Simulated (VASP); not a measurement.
# Co (P6_3/mmc) in VASP: further runs

Co is run at these levels: PBE; tasks: single point.

All numbers are computed with VASP 6.6.1; they aren't measurements. Logs are shortened: lines on timing, memory, paths and dates and some standing lists are left out, and cuts for length are marked.

## Step 1: The cell of the first run

Symmetry: P6_3/mmc, No. 194, hexagonal system. Conventional cell: a = 2.494 Å, b = 2.494 Å, c = 4.028 Å, α = 90.00°, β = 90.00°, γ = 120.00°. Within 3.3 Å of Co (site symmetry -6m2) lie 12 Co at 2.48 to 2.49 Å.

## Step 2: Single point, PBE, collinear spin, ferromagnetic start

The input, INCAR:

```
PREC = Accurate ; ENCUT = 520
EDIFF = 1E-6 ; ISMEAR = 0
SIGMA = 0.01 ; LREAL = False
LASPH = True ; NELM = 150
ALGO = Normal ; ISIF = 2
LWAVE = False ; LCHARG = False
ISPIN = 2 ; MAGMOM = 1.69 1.69
LORBIT = 11 ; LMAXMIX = 4
GGA = PE ; NBANDS = 20
```

The input, KPOINTS:

```
Automatic mesh
0
Gamma
  14 14 8
```

The input, POSCAR:

```
Co
1.0
    2.4935221926      0.0000000000      0.0000000000
   -1.2467610963      2.1594535637      0.0000000000
    0.0000000000      0.0000000000      4.0277844638
Co
2
Direct
    0.3333333333      0.6666666667      0.2500000000
    0.6666666667      0.3333333333      0.7500000000
```

Potentials or basis: VASP PAW PBE potentials, release 64 (Co).

Command:

```console
> cat potpaw_PBE.64/Co/POTCAR > POTCAR
> mpirun -np 1 vasp_std > vasp.out
```

OUTCAR:

```text
PREC = Accurate
   ENCUT = 520
   EDIFF = 1E-6
   ISMEAR = 0
   LREAL = False
   LASPH = True
   NELM = 150
   ISIF = 2
   ISPIN = 2
   LORBIT = 11
   GGA = PE

 ion  position               nearest neighbor table
   1  0.333  0.667  0.250-   2 2.48   2 2.48   2 2.48   2 2.48   2 2.48   2 2.48
   2  0.667  0.333  0.750-   1 2.48   1 2.48   1 2.48   1 2.48   1 2.48   1 2.48

  LATTYP: Found a hexagonal cell.
 ALAT       =     2.4935221926
 C/A-ratio  =     1.6152992244

  Lattice vectors:

 A1 = (   2.4935221926,   0.0000000000,   0.0000000000)
 A2 = (  -1.2467610963,   2.1594535637,   0.0000000000)
 A3 = (   0.0000000000,   0.0000000000,   4.0277844638)

Analysis of symmetry for initial positions (statically):
=====================================================================
 Subroutine PRICEL returns:
 Original cell was already a primitive cell.

 Routine SETGRP: Setting up the symmetry group for a
 hexagonal supercell.

 Subroutine GETGRP returns: Found 24 space group operations
 (whereof 12 operations were pure point group operations)
 out of a pool of 24 trial point group operations.

The static configuration has the point symmetry D_3d.
 The point group associated with its full space group is D_6h.

Analysis of symmetry for dynamics (positions and initial velocities):
=====================================================================
 Subroutine PRICEL returns:
 Original cell was already a primitive cell.

 Routine SETGRP: Setting up the symmetry group for a
 hexagonal supercell.

 Subroutine GETGRP returns: Found 24 space group operations
 (whereof 12 operations were pure point group operations)
 out of a pool of 24 trial point group operations.

The dynamic configuration has the point symmetry D_3d.
 The point group associated with its full space group is D_6h.

Analysis of structural, dynamic, and magnetic symmetry:
=====================================================================
 Subroutine PRICEL returns:
 Original cell was already a primitive cell.

 Routine SETGRP: Setting up the symmetry group for a
 hexagonal supercell.

 Subroutine GETGRP returns: Found 24 space group operations
 (whereof 12 operations were pure point group operations)
 out of a pool of 24 trial point group operations.

The overall configuration has the point symmetry D_3d.
 The point group associated with its full space group is D_6h.

 Subroutine INISYM returns: Found 24 space group operations
 (whereof 12 operations are pure point group operations),
 and found     1 'primitive' translations

----------------------------------------------------------------------------------------

                                     Primitive cell

  volume of cell :      21.6882

  direct lattice vectors                    reciprocal lattice vectors
     2.493522193  0.000000000  0.000000000     0.401039142  0.231540056  0.000000000
    -1.246761096  2.159453564  0.000000000     0.000000000  0.463080113  0.000000000
     0.000000000  0.000000000  4.027784464     0.000000000  0.000000000  0.248275450

  length of vectors
     2.493522193  2.493522193  4.027784464     0.463080113  0.463080113  0.248275450

  position of ions in fractional coordinates (direct lattice)
     0.333333333  0.666666667  0.250000000
     0.666666667  0.333333333  0.750000000

  ion indices of the primitive-cell ions
   primitive index   ion index
                 1           1
                 2           2

----------------------------------------------------------------------------------------

 KPOINTS: Automatic mesh

Automatic generation of k-mesh.
 Grid dimensions read from file:
 generate k-points for:   14   14    8

 Generating k-lattice:

  Cartesian coordinates                     Fractional coordinates (reciprocal lattice)
     0.028645653  0.016538575  0.000000000     0.071428571  0.000000000  0.000000000
     0.000000000  0.033077151  0.000000000     0.000000000  0.071428571  0.000000000
     0.000000000  0.000000000  0.031034431     0.000000000  0.000000000  0.125000000

  Length of vectors
     0.033077151  0.033077151  0.031034431

  Shift w.r.t. Gamma in fractional coordinates (k-lattice)
     0.000000000  0.000000000  0.000000000

 Subroutine IBZKPT returns following result:
 ===========================================

 Found    120 irreducible k-points:

 Following reciprocal coordinates:
            Coordinates               Weight
  0.000000  0.000000  0.000000      1.000000
  0.071429  0.000000  0.000000      6.000000
  0.142857  0.000000  0.000000      6.000000
  0.214286 -0.000000  0.000000      6.000000
  0.285714 -0.000000  0.000000      6.000000
  0.357143  0.000000  0.000000      6.000000
[... 16 lines left out ...]
  0.285714  0.285714  0.000000      6.000000
  0.357143  0.285714  0.000000      6.000000
 [... further k-points ...]
   k-points           NKPTS =    120   k-points in BZ     NKDIM =    120   number of bands    NBANDS=     20
   number of dos      NEDOS =    301   number of ions     NIONS =      2
   total plane-waves  NPLWV =  12000
   dimension x,y,z NGX =    20 NGY =   20 NGZ =   30
   dimension x,y,z NGXF=    40 NGYF=   40 NGZF=   60
   ions per type =               2
   NGX,Y,Z   is equivalent  to a cutoff of  13.33, 13.33, 12.38 a.u.
   NGXF,Y,Z  is equivalent  to a cutoff of  26.67, 26.67, 24.76 a.u.
 SYSTEM =  unknown system
   PREC   = accura    normal or accurate (medium, high low for compatibility)
   ISTART =      0    job   : 0-new  1-cont  2-samecut
   ICHARG =      2    charge: 1-file 2-atom 10-const
   ISPIN  =      2    spin polarized calculation?
   LNONCOLLINEAR =      F non collinear calculations
   LSORBIT =      F    spin-orbit coupling
   LASPH  =      T    aspherical Exc in radial PAW
   ENCUT  =  520.0 eV  38.22 Ry    6.18 a.u.   4.64  4.64  7.49*2*pi/ulx,y,z
   NELM   =    150;   NELMIN=  2; NELMDL= -5     # of ELM steps
   EDIFF  = 0.1E-05   stopping-criterion for ELM
   LREAL  =      F    real-space projection
   EDIFFG = 0.1E-04   stopping-criterion for IOM
   NSW    =      0    number of steps for IOM
   IBRION =     -1    ionic relax: 0-MD 1-quasi-New 2-CG
   NFREE  =      0    steps in history (QN), initial steepest desc. (CG)
   ISIF   =      2    stress and relaxation
   ISYM   =      2    0-nonsym 1-usesym 2-fastsym
   POTIM  = 0.5000    time-step for ionic-motion
   TEBEG  =    0.0;   TEEND  =   0.0 temperature during run
   PSTRESS=    0.0 pullay stress
   NELECT =      18.0000    total number of electrons
   NUPDOWN=      -1.0000    fix difference up-down
   EMIN   =  10.00;   EMAX   =-10.00  energy-range for DOS
   EFERMI =   0.00;   METHOD = LEGACY
   ISMEAR =     0;   SIGMA  =   0.01  broadening in eV -4-tet -1-fermi 0-gaus
   EFERMI_NEDOS =   21; number of points for ismear=-14 and -15
   IALGO  =     38    algorithm
   IMIX   =      4    mixing-type and parameters
     AMIX     =   0.40;   BMIX     =  1.00
     AMIX_MAG =   1.60;   BMIX_MAG =  1.00
  volume/ion in A,a.u.               =      10.84        73.18
  Fermi-wavevector in a.u.,A,eV,Ry     =   1.538478  2.907301 32.203818  2.366914
  Thomas-Fermi vector in A             =   2.644841
   LORBIT       =     11    0 simple, 1 ext, 2 COOP (PROOUT), +10 PAW based schemes
   GGA     = PE    functional components
   LHFCALC =     F    Hartree Fock is set to
   AEXX    =    0.0000 exact exchange contribution
   IVDW    =     0    specifies the selected vdW correction
   LEPSILON=     F    determine dielectric tensor
   LRPA    =     F    only Hartree local field effects (RPA)
 spin polarized calculation
 Gauss-broadening in eV      SIGMA  =   0.01
  energy-cutoff  :      520.00
  volume of cell :       21.69
 maximum number of plane-waves:       597
 NGX is ok and might be reduce to    20

 number of electron      17.9999996 magnetization       3.1372614

 Free energy of the ion-electron system (eV)
  ---------------------------------------------------
  ext. energy  EPLUGINS =         0.00000000
  ---------------------------------------------------
  free energy    TOTEN  =       -14.06489672 eV

  energy without entropy =      -14.06473135  energy(sigma->0) =      -14.06481404

 E-fermi :  10.2638     XC(G=0): -13.4061

 val. band max:       10.2604603873   @ k =   0.2143   0.0714   0.2500
 cond. band min:      10.2641917635   @ k =   0.2857   0.1429   0.0000
 fundamental gap:      0.0037313762
 Fermi energy:        10.2638327558

 spin component 1

 k-point     1 :       0.0000    0.0000    0.0000
  band No.  band energies     occupation
      1       1.3595      1.00000
      2       5.1524      1.00000
      3       7.6825      1.00000
      4       7.6945      1.00000
      5       7.6945      1.00000
      6       8.0079      1.00000
[... 12 lines left out ...]
     19      36.1469      0.00000
     20      36.1469      0.00000
[... 507 lines left out ...]
 k-point    24 :       0.3571    0.2857    0.0000
  band No.  band energies     occupation
      1       5.9738      1.00000
      2       6.2894      1.00000
      3       6.3359      1.00000
      4       6.7022      1.00000
      5       7.3840      1.00000
      6       7.5005      1.00000
[... 12 lines left out ...]
     19      27.0908      0.00000
     20      42.8942      0.00000

 [... further k-points ...]

 spin component 2

 k-point     1 :       0.0000    0.0000    0.0000
  band No.  band energies     occupation
      1       1.3401      1.00000
      2       6.0662      1.00000
      3       9.2763      1.00000
      4       9.2913      1.00000
      5       9.2913      1.00000
      6       9.6579      1.00000
[... 12 lines left out ...]
     19      36.4197      0.00000
     20      36.4197      0.00000
[... 507 lines left out ...]
 k-point    24 :       0.3571    0.2857    0.0000
  band No.  band energies     occupation
      1       7.2532      1.00000
      2       7.2707      1.00000
      3       7.4447      1.00000
      4       7.6220      1.00000
      5       8.8589      1.00000
      6       8.9569      1.00000
[... 12 lines left out ...]
     19      27.4524      0.00000
     20      43.0536      0.00000

 [... further k-points ...]
[... 5 lines left out ...]
  --------------------------------------------------------------------------------------
  -------------------------------------------------------------------------------------
  Total       -0.1464571     -0.1464571     -0.1135683      0.0000000     -0.0000000      0.0000000
  in kB      -10.8192629    -10.8192629     -8.3896570      0.0000000     -0.0000000      0.0000000
  external PRESSURE =     -10.0093943 kB  Pullay stress =       0.0000000 kB

 VOLUME and BASIS-vectors are now :
 -----------------------------------------------------------------------------
  energy-cutoff  :      520.00
  volume of cell :       21.69
      direct lattice vectors                 reciprocal lattice vectors
     2.493522193  0.000000000  0.000000000     0.401039142  0.231540056  0.000000000
    -1.246761096  2.159453564  0.000000000     0.000000000  0.463080113  0.000000000
     0.000000000  0.000000000  4.027784464     0.000000000  0.000000000  0.248275450

 POSITION                                       TOTAL-FORCE (eV/Angst)
 -----------------------------------------------------------------------------------
     -0.00000      1.43964      1.00695        -0.000000      0.000000      0.000000
      1.24676      0.71982      3.02084         0.000000      0.000000      0.000000
 -----------------------------------------------------------------------------------
    total drift:                               -0.000000      0.000000     -0.000000

  FREE ENERGIE OF THE ION-ELECTRON SYSTEM (eV)
  ---------------------------------------------------
  free  energy   TOTEN  =       -14.0648967222 eV

  energy  without entropy=      -14.0647313500  energy(sigma->0) =      -14.06481404

 total charge

# of ion       s       p       d       tot
------------------------------------------
    1        0.487   0.520   7.268   8.275
    2        0.487   0.520   7.268   8.275
--------------------------------------------------
tot          0.975   1.039  14.535  16.550

 magnetization (x)

# of ion       s       p       d       tot
------------------------------------------
    1       -0.016  -0.056   1.663   1.590
    2       -0.016  -0.056   1.663   1.590
--------------------------------------------------
tot         -0.032  -0.113   3.325   3.180
```

Wall time 46 s (1 thread of Intel Xeon 6975P-C (Granite Rapids), shared host); peak memory 0.19 GiB.

What came out:

| Property | Result |
| --- | --- |
| Free energy | -14.0649 eV |
| Pressure | -1.0 GPa |
| Net moment | 3.14 μB per cell |
| Site moments | Co +1.59 μB |
| Valence electrons inside the program's atomic spheres | Co 8.28 |

## Step 3: Single point, PBE, collinear spin, ferromagnetic start

The input, INCAR:

```
PREC     = Accurate       # precision mode
ENCUT    = 520            # plane-wave cutoff, eV
EDIFF    = 1E-6           # SCF threshold, eV
ISMEAR   = 0              # smearing method
SIGMA    = 0.03           # smearing width, eV
LREAL    = F              # projectors in reciprocal space
LASPH    = T              # aspherical terms in the spheres
NELM     = 150            # most SCF steps
ALGO     = Normal         # electronic algorithm
ISIF     = 2              # what is computed and relaxed
LWAVE    = F              # write WAVECAR
LCHARG   = F              # write CHGCAR
ISPIN    = 2              # spin polarisation
MAGMOM   = 1.69 1.69      # initial moments
LORBIT   = 11             # projections on sites
LMAXMIX  = 4              # l up to which the mixer works
GGA      = PE             # functional
NBANDS   = 20             # bands
```

The input, KPOINTS:

```
regular mesh
0
Gamma
  14 14 8
```

POSCAR is that of step 2.

Potentials or basis: VASP PAW PBE potentials, release 64 (Co).

Command:

```console
> cat potpaw_PBE.64/Co/POTCAR > POTCAR
> mpirun -np 1 vasp_std > vasp.out
```

Run time: 42 s. Hardware: 1 thread of Intel Xeon 6975P-C (Granite Rapids), shared host; peak memory 0.19 GiB.

It converged, with:

```yaml
Free_energy: -14.0655 eV
Pressure: -1.0 GPa
Net_moment: 3.14 μB per cell
Site_moments: Co +1.59 μB
Valence_electrons_inside_the_program's_atomic_spheres: Co 8.28
```

Stress tensor (GPa, compression positive):
```
-1.01  0.00  0.00
 0.00 -1.01  0.00
 0.00  0.00 -0.90
```

Levels at points of the mesh, in eV from the Fermi level:
Spin up:
```tsv
k point	band 6	band 7	band 8	band 9	band 10	band 11	band 12	band 13	band 14	band 15
(0.00, 0.00, 0.00)	-2.26	-2.26	-1.92	-1.92	-0.81	-0.81	-0.05	6.39	21.97	24.53
(0.50, 0.00, 0.00)	-2.50	-2.16	-0.69	-0.59	-0.54	1.31	3.32	9.71	10.36	12.76
(0.00, 0.00, 0.50)	-2.64	-2.64	-2.64	-1.12	-1.12	-1.12	-1.12	15.07	15.07	22.70
(0.50, 0.00, 0.50)	-1.78	-1.05	-1.05	-0.59	-0.59	1.61	1.61	7.27	7.27	18.34
```
Spin down:
| k point | band 4 | band 5 | band 6 | band 7 | band 8 | band 9 | band 10 | band 11 |
| --- | --- | --- | --- | --- | --- | --- | --- | --- |
| (0.00, 0.00, 0.00) | -0.97 | -0.97 | -0.61 | -0.61 | -0.19 | -0.19 | -0.13 | 1.04 |
| (0.50, 0.00, 0.00) | -1.86 | -1.13 | -1.03 | -0.62 | 1.16 | 1.30 | 1.32 | 2.52 |
| (0.00, 0.00, 0.50) | -1.54 | -1.04 | -1.04 | -1.04 | -1.04 | 0.70 | 0.70 | 0.70 |
| (0.50, 0.00, 0.50) | -2.38 | -0.07 | -0.07 | 0.24 | 0.24 | 1.26 | 1.26 | 2.20 |
